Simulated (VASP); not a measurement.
# F (C2/c) in VASP: notebook

F is run at these levels: PBE+D3(BJ); tasks: single point.

Everything below comes from runs of VASP 6.6.1. Logs are shortened: lines on timing, memory, paths and dates and some standing lists are left out, and cuts for length are marked.

### Step 1. The cell of the first run

Symmetry: C2/c, No. 15, monoclinic system. Conventional cell: a = 5.921 Å, b = 3.742 Å, c = 7.102 Å, α = 90.00°, β = 91.04°, γ = 90.00°. Within 1.8 Å of F (site symmetry 1) lie 1 F at 1.38 Å.

### Step 2. Single point, PBE+D3(BJ) (atoms shifted along a free coordinate)

INCAR reads:

```
SYSTEM = F
PREC = Accurate
ENCUT = 520
EDIFF = 1E-7
ISMEAR = 0
SIGMA = 0.05
LREAL = .False.
LASPH = .True.
NELM = 100
ALGO = Normal
ISIF = 2
LWAVE = .False.
LCHARG = .False.
GGA = PE
IVDW = 12
NBANDS = 22
```

KPOINTS reads:

```
regular mesh
0
Gamma
  8 8 4
  0 0 0
```

POSCAR reads:

```
F
1.0
    2.9439803403     -1.8711787315      0.3106868837
    2.9439803403      1.8711787315      0.3106868837
   -0.8733179571      0.0000000000      7.0481604674
F
4
Direct
    0.9138648456      0.5855481450      0.0855879396
    0.4144518550      0.0861351544      0.4144120604
    0.0861351544      0.4144518550      0.9144120604
    0.5855481450      0.9138648456      0.5855879396
```

Potentials or basis: VASP PAW PBE potentials, release 64 (F).

Run with:

```console
> cat potpaw_PBE.64/F/POTCAR > POTCAR
> mpirun -np 1 vasp_std > vasp.out
```

OUTCAR:

```text
SYSTEM = F
   PREC = Accurate
   ENCUT = 520
   EDIFF = 1E-7
   ISMEAR = 0
   LREAL = .False.
   LASPH = .True.
   NELM = 100
   ISIF = 2
   GGA = PE
   IVDW = 12
 IVDW          = 12

 ion  position               nearest neighbor table
   1  0.914  0.586  0.086-   3 1.38
   2  0.414  0.086  0.414-   4 1.38
   3  0.086  0.414  0.914-   1 1.38
   4  0.586  0.914  0.586-   2 1.38

  LATTYP: Found a base centered monoclinic cell.
 ALAT       =     5.9206575931
 B/A-ratio  =     0.6320847649
 C/A-ratio  =     1.1995389811
 COS(beta)  =    -0.0181341353

  Lattice vectors:

 A1 = (   2.9439803403,  -1.8711787315,   0.3106868837)
 A2 = (   2.9439803403,   1.8711787315,   0.3106868837)
 A3 = (  -0.8733179571,   0.0000000000,   7.0481604674)

Analysis of symmetry for initial positions (statically):
=====================================================================
 Subroutine PRICEL returns:
 Original cell was already a primitive cell.

 Routine SETGRP: Setting up the symmetry group for a
 base centered monoclinic supercell.

 Subroutine GETGRP returns: Found  4 space group operations
 (whereof  2 operations were pure point group operations)
 out of a pool of  4 trial point group operations.

The static configuration has the point symmetry S_2 .
 The point group associated with its full space group is C_2h.

Analysis of symmetry for dynamics (positions and initial velocities):
=====================================================================
 Subroutine PRICEL returns:
 Original cell was already a primitive cell.

 Routine SETGRP: Setting up the symmetry group for a
 base centered monoclinic supercell.

 Subroutine GETGRP returns: Found  4 space group operations
 (whereof  2 operations were pure point group operations)
 out of a pool of  4 trial point group operations.

The dynamic configuration has the point symmetry S_2 .
 The point group associated with its full space group is C_2h.

 Subroutine INISYM returns: Found  4 space group operations
 (whereof  2 operations are pure point group operations),
 and found     1 'primitive' translations

----------------------------------------------------------------------------------------

                                     Primitive cell

  volume of cell :      78.6680

  direct lattice vectors                    reciprocal lattice vectors
     2.943980340 -1.871178731  0.310686884     0.167645904 -0.267211246  0.020772538
     2.943980340  1.871178731  0.310686884     0.167645904  0.267211246  0.020772538
    -0.873317957  0.000000000  7.048160467    -0.014779852  0.000000000  0.140049662

  length of vectors
     3.502121704  3.502121704  7.102059577     0.316130507  0.316130507  0.140827383

  position of ions in fractional coordinates (direct lattice)
     0.913864846  0.585548145  0.085587940
     0.414451855  0.086135154  0.414412060
     0.086135154  0.414451855  0.914412060
     0.585548145  0.913864846  0.585587940

  ion indices of the primitive-cell ions
   primitive index   ion index
                 1           1
                 2           2
                 3           3
                 4           4

----------------------------------------------------------------------------------------

 KPOINTS: regular mesh

Automatic generation of k-mesh.
 Grid dimensions read from file:
 generate k-points for:    8    8    4

 Generating k-lattice:

  Cartesian coordinates                     Fractional coordinates (reciprocal lattice)
     0.020955738 -0.033401406  0.002596567     0.125000000  0.000000000  0.000000000
     0.020955738  0.033401406  0.002596567     0.000000000  0.125000000  0.000000000
    -0.003694963  0.000000000  0.035012415    -0.000000000 -0.000000000  0.250000000

  Length of vectors
     0.039516313  0.039516313  0.035206846

  Shift w.r.t. Gamma in fractional coordinates (k-lattice)
     0.000000000  0.000000000  0.000000000

 Subroutine IBZKPT returns following result:
 ===========================================

 Found     78 irreducible k-points:

 Following reciprocal coordinates:
            Coordinates               Weight
  0.000000  0.000000  0.000000      1.000000
  0.125000  0.000000  0.000000      4.000000
  0.250000  0.000000  0.000000      4.000000
  0.375000 -0.000000  0.000000      4.000000
  0.500000  0.000000  0.000000      2.000000
  0.125000  0.125000  0.000000      2.000000
[... 16 lines left out ...]
  0.125000 -0.000000  0.250000      4.000000
  0.250000  0.000000  0.250000      4.000000
 [... further k-points ...]
   k-points           NKPTS =     78   k-points in BZ     NKDIM =     78   number of bands    NBANDS=     22
   number of dos      NEDOS =    301   number of ions     NIONS =      4
   total plane-waves  NPLWV =  42336
   dimension x,y,z NGX =    28 NGY =   28 NGZ =   54
   dimension x,y,z NGXF=    56 NGYF=   56 NGZF=  108
   ions per type =               4
   NGX,Y,Z   is equivalent  to a cutoff of  13.29, 13.29, 12.64 a.u.
   NGXF,Y,Z  is equivalent  to a cutoff of  26.58, 26.58, 25.28 a.u.
 SYSTEM =  F
   PREC   = accura    normal or accurate (medium, high low for compatibility)
   ISTART =      0    job   : 0-new  1-cont  2-samecut
   ICHARG =      2    charge: 1-file 2-atom 10-const
   ISPIN  =      1    spin polarized calculation?
   LNONCOLLINEAR =      F non collinear calculations
   LSORBIT =      F    spin-orbit coupling
   LASPH  =      T    aspherical Exc in radial PAW
   ENCUT  =  520.0 eV  38.22 Ry    6.18 a.u.   6.51  6.51 13.21*2*pi/ulx,y,z
   NELM   =    100;   NELMIN=  2; NELMDL= -5     # of ELM steps
   EDIFF  = 0.1E-06   stopping-criterion for ELM
   LREAL  =      F    real-space projection
   EDIFFG = 0.1E-05   stopping-criterion for IOM
   NSW    =      0    number of steps for IOM
   IBRION =     -1    ionic relax: 0-MD 1-quasi-New 2-CG
   NFREE  =      0    steps in history (QN), initial steepest desc. (CG)
   ISIF   =      2    stress and relaxation
   ISYM   =      2    0-nonsym 1-usesym 2-fastsym
   POTIM  = 0.5000    time-step for ionic-motion
   TEBEG  =    0.0;   TEEND  =   0.0 temperature during run
   PSTRESS=    0.0 pullay stress
   NELECT =      28.0000    total number of electrons
   NUPDOWN=      -1.0000    fix difference up-down
   EMIN   =  10.00;   EMAX   =-10.00  energy-range for DOS
   EFERMI =   0.00;   METHOD = LEGACY
   ISMEAR =     0;   SIGMA  =   0.05  broadening in eV -4-tet -1-fermi 0-gaus
   EFERMI_NEDOS =   21; number of points for ismear=-14 and -15
   IALGO  =     38    algorithm
   IMIX   =      4    mixing-type and parameters
     AMIX     =   0.40;   BMIX     =  1.00
     AMIX_MAG =   1.60;   BMIX_MAG =  1.00
  volume/ion in A,a.u.               =      19.67       132.72
  Fermi-wavevector in a.u.,A,eV,Ry     =   1.160187  2.192436 18.313915  1.346035
  Thomas-Fermi vector in A             =   2.296772
   LORBIT       =      0    0 simple, 1 ext, 2 COOP (PROOUT), +10 PAW based schemes
   GGA     = PE    functional components
   LHFCALC =     F    Hartree Fock is set to
   AEXX    =    0.0000 exact exchange contribution
   IVDW    =    12    specifies the selected vdW correction
   LEPSILON=     F    determine dielectric tensor
   LRPA    =     F    only Hartree local field effects (RPA)
 non-spin polarized calculation
 Gauss-broadening in eV      SIGMA  =   0.05
  energy-cutoff  :      520.00
  volume of cell :       78.67
 maximum number of plane-waves:      2135
 NGX is ok and might be reduce to    28

 number of electron      27.9999991 magnetization

 Free energy of the ion-electron system (eV)
  ---------------------------------------------------
  ext. energy  EPLUGINS =         0.00000000
  ---------------------------------------------------
  free energy    TOTEN  =        -7.22157613 eV

  energy without entropy =       -7.22157613  energy(sigma->0) =       -7.22157613

 E-fermi :  -5.5780     XC(G=0):  -6.7512

 val. band max:       -5.9059904726   @ k =   0.0000   0.0000   0.0000
 cond. band min:      -2.3154982714   @ k =   0.0000   0.0000   0.0000
 fundamental gap:      3.5904922012
 Fermi energy:        -5.5779558227

 k-point     1 :       0.0000    0.0000    0.0000
  band No.  band energies     occupation
      1     -31.3516      2.00000
      2     -31.3055      2.00000
      3     -24.2608      2.00000
      4     -24.1048      2.00000
      5     -12.5068      2.00000
      6     -12.1024      2.00000
[... 14 lines left out ...]
     21      12.6859      0.00000
     22      13.4437      0.00000

 k-point     2 :       0.1250    0.0000    0.0000
  band No.  band energies     occupation
      1     -31.3448      2.00000
      2     -31.3025      2.00000
      3     -24.2551      2.00000
      4     -24.1107      2.00000
      5     -12.4922      2.00000
      6     -12.1146      2.00000
[... 14 lines left out ...]
     21      12.2584      0.00000
     22      12.8405      0.00000

 k-point     3 :       0.2500    0.0000    0.0000
  band No.  band energies     occupation
      1     -31.3281      2.00000
      2     -31.2956      2.00000
      3     -24.2385      2.00000
      4     -24.1284      2.00000
      5     -12.4485      2.00000
      6     -12.1518      2.00000
[... 14 lines left out ...]
     21      11.4797      0.00000
     22      11.8314      0.00000

 k-point     4 :       0.3750   -0.0000    0.0000
  band No.  band energies     occupation
      1     -31.3088      2.00000
      2     -31.2910      2.00000
      3     -24.2137      2.00000
      4     -24.1543      2.00000
      5     -12.3790      2.00000
      6     -12.2137      2.00000
[... 14 lines left out ...]
     21       9.8381      0.00000
     22      10.2530      0.00000

 k-point     5 :       0.5000    0.0000    0.0000
  band No.  band energies     occupation
      1     -31.2953      2.00000
      2     -31.2946      2.00000
      3     -24.1853      2.00000
      4     -24.1833      2.00000
      5     -12.2956      2.00000
      6     -12.2937      2.00000
[... 14 lines left out ...]
     21       8.8465      0.00000
     22       8.8538      0.00000

 k-point     6 :       0.1250    0.1250    0.0000
  band No.  band energies     occupation
      1     -31.3452      2.00000
      2     -31.3006      2.00000
      3     -24.2559      2.00000
      4     -24.1039      2.00000
      5     -12.4957      2.00000
      6     -12.1049      2.00000
[... 14 lines left out ...]
     21      12.7124      0.00000
     22      13.2613      0.00000

 k-point     7 :       0.2500    0.1250   -0.0000
  band No.  band energies     occupation
      1     -31.3339      2.00000
      2     -31.2938      2.00000
      3     -24.2460      2.00000
      4     -24.1098      2.00000
      5     -12.4712      2.00000
      6     -12.1201      2.00000
[... 324 lines left out ...]
      6     -12.1768      2.00000
[... 14 lines left out ...]
     21       9.5457      0.00000
     22       9.5672      0.00000

 k-point    21 :       0.5000    0.5000    0.0000
  band No.  band energies     occupation
      1     -31.3079      2.00000
      2     -31.2699      2.00000
      3     -24.2257      2.00000
      4     -24.0984      2.00000
      5     -12.4210      2.00000
      6     -12.1193      2.00000
[... 14 lines left out ...]
     21       9.2547      0.00000
     22      10.4756      0.00000

 k-point    22 :       0.0000    0.0000    0.2500
  band No.  band energies     occupation
      1     -31.3449      2.00000
      2     -31.3123      2.00000
      3     -24.2382      2.00000
      4     -24.1278      2.00000
      5     -12.4511      2.00000
      6     -12.1656      2.00000
[... 14 lines left out ...]
     21      13.5621      0.00000
     22      14.4444      0.00000

 k-point    23 :       0.1250   -0.0000    0.2500
  band No.  band energies     occupation
      1     -31.3387      2.00000
      2     -31.3089      2.00000
      3     -24.2341      2.00000
      4     -24.1322      2.00000
      5     -12.4392      2.00000
      6     -12.1730      2.00000
[... 14 lines left out ...]
     21      12.0100      0.00000
     22      13.0412      0.00000

 k-point    24 :       0.2500    0.0000    0.2500
  band No.  band energies     occupation
      1     -31.3233      2.00000
      2     -31.3006      2.00000
      3     -24.2224      2.00000
      4     -24.1449      2.00000
      5     -12.4046      2.00000
      6     -12.1954      2.00000
[... 14 lines left out ...]
     21      10.6564      0.00000
     22      11.3086      0.00000

 [... further k-points ...]

------------------------ aborting loop because EDIFF is reached ----------------------------------------

 Edisp (eV)   -0.09000

 E8    (eV) :    -0.0190

  FORCE on cell =-STRESS in cart. coord.  units (eV):
  Direction    XX          YY          ZZ          XY          YZ          ZX
  --------------------------------------------------------------------------------------
  -------------------------------------------------------------------------------------
  Total      -0.26128     0.90325     4.00331     0.00000     0.00000    -0.54711
  in kB      -5.32131    18.39587    81.53259     0.00000     0.00000   -11.14256
  external pressure =       31.54 kB  Pullay stress =        0.00 kB

 VOLUME and BASIS-vectors are now :
 -----------------------------------------------------------------------------
  energy-cutoff  :      520.00
  volume of cell :       78.67
      direct lattice vectors                 reciprocal lattice vectors
     2.943980340 -1.871178731  0.310686884     0.167645904 -0.267211246  0.020772538
     2.943980340  1.871178731  0.310686884     0.167645904  0.267211246  0.020772538
    -0.873317957  0.000000000  7.048160467    -0.014779852  0.000000000  0.140049662

 POSITION                                       TOTAL-FORCE (eV/Angst)
 -----------------------------------------------------------------------------------
      4.33950     -0.61434      1.06909        -0.228195      0.954772      1.813286
      1.11180     -0.61434      3.07637         0.228195      0.954772     -1.813286
      0.67515      0.61434      6.60045         0.228195     -0.954772     -1.813286
      3.90284      0.61434      4.59317        -0.228195     -0.954772      1.813286
 -----------------------------------------------------------------------------------
    total drift:                               -0.000000     -0.000000      0.000000

  FREE ENERGIE OF THE ION-ELECTRON SYSTEM (eV)
  ---------------------------------------------------
  free  energy   TOTEN  =        -7.3115723166 eV

  energy  without entropy=       -7.3115723166  energy(sigma->0) =       -7.31157232
```

It took 62 s on 1 thread of Intel Xeon 6975P-C (Granite Rapids), shared host; peak memory 0.24 GiB.

Results:

```
Free energy                : -7.3116 eV
Pressure                   : 3.2 GPa
Largest force              : 2.062 eV/Å
Band gap on the k mesh     : 3.59 eV
Dispersion energy per atom : -0.022 eV
```

Forces in eV/Å, atoms in the order of the input:
```
F   -0.228  0.955  1.813
F    0.228  0.955 -1.813
F    0.228 -0.955 -1.813
F   -0.228 -0.955  1.813
```

Caveat: the cell differs from its parent crystal (atoms shifted along a free coordinate); the stress differs along the axes, from -1 to 8 GPa; forces of over 1 eV/Å act on the atoms, so gaps and moduli don't describe the material at rest.

### Step 3. Single point, PBE+D3(BJ) (atoms shifted along a free coordinate)

INCAR reads:

```
ALGO     = Normal         # electronic algorithm
EDIFF    = 1E-7           # SCF threshold, eV
ENCUT    = 520            # plane-wave cutoff, eV
GGA      = PE             # functional
ISIF     = 2              # what is computed and relaxed
ISMEAR   = 0              # smearing method
IVDW     = 12             # dispersion correction
LASPH    = True           # aspherical terms in the spheres
LCHARG   = False          # write CHGCAR
LREAL    = False          # projectors in reciprocal space
LWAVE    = False          # write WAVECAR
NBANDS   = 22             # bands
NELM     = 60             # most SCF steps
PREC     = Accurate       # precision mode
SIGMA    = 0.05           # smearing width, eV
```

KPOINTS reads:

```
k-points
0
Gamma
  8 8 4
```

POSCAR reads:

```
F
1.0
    2.9439803403     -1.8711787315      0.3106868837
    2.9439803403      1.8711787315      0.3106868837
   -0.8733179571      0.0000000000      7.0481604674
F
4
Direct
    0.9138648456      0.5855481450      0.1189334613
    0.4144518550      0.0861351544      0.3810665387
    0.0861351544      0.4144518550      0.8810665387
    0.5855481450      0.9138648456      0.6189334613
```

Potentials or basis: VASP PAW PBE potentials, release 64 (F).

Run with:

```console
> cat potpaw_PBE.64/F/POTCAR > POTCAR
> mpirun -np 1 vasp_std > vasp.out
```

Wall time 69 s (1 thread of Intel Xeon 6975P-C (Granite Rapids), shared host); peak memory 0.25 GiB.

It converged, with:

- Free energy: -5.3022 eV
- Pressure: -10.7 GPa
- Largest force: 3.190 eV/Å
- Band gap on the k mesh: 0.31 eV
- Dispersion energy per atom: -0.029 eV

Forces in eV/Å, atoms in the order of the input:
```
F    0.373 -1.179 -2.941
F   -0.373 -1.179  2.941
F   -0.373  1.179  2.941
F    0.373  1.179 -2.941
```

Stress tensor (GPa, compression positive):
```
 -1.04   0.00   3.02
  0.00  -6.26   0.00
  3.02   0.00 -24.70
```

Levels at points of the mesh, in eV from the valence-band top:
| k point | band 10 | band 11 | band 12 | band 13 | band 14 | band 15 | band 16 | band 17 | band 18 | band 19 |
| --- | --- | --- | --- | --- | --- | --- | --- | --- | --- | --- |
| (0.00, 0.00, 0.00) | -1.08 | -0.54 | -0.12 | -0.02 | 0.00 | 0.31 | 0.90 | 9.71 | 12.32 | 13.00 |
| (0.50, 0.00, 0.00) | -1.25 | -0.55 | -0.55 | -0.16 | -0.15 | 0.79 | 0.79 | 13.60 | 13.60 | 15.70 |
| (0.50, 0.50, 0.00) | -1.22 | -0.62 | -0.58 | -0.05 | -0.03 | 0.39 | 0.86 | 13.78 | 14.63 | 15.50 |
| (0.00, 0.00, 0.50) | -1.13 | -0.28 | -0.28 | -0.06 | -0.06 | 0.62 | 0.62 | 10.53 | 10.53 | 15.73 |
| (0.50, 0.00, 0.50) | -1.27 | -0.31 | -0.30 | -0.14 | -0.13 | 0.69 | 0.69 | 14.08 | 14.15 | 14.25 |
| (0.50, 0.50, 0.50) | -1.46 | -0.32 | -0.32 | -0.27 | -0.27 | 0.64 | 0.64 | 14.23 | 14.23 | 15.20 |

Caveat: the cell differs from its parent crystal (atoms shifted along a free coordinate); the stress differs along the axes, from -25 to -1 GPa; forces of over 1 eV/Å act on the atoms, so gaps and moduli don't describe the material at rest. A k mesh can miss the band edges.
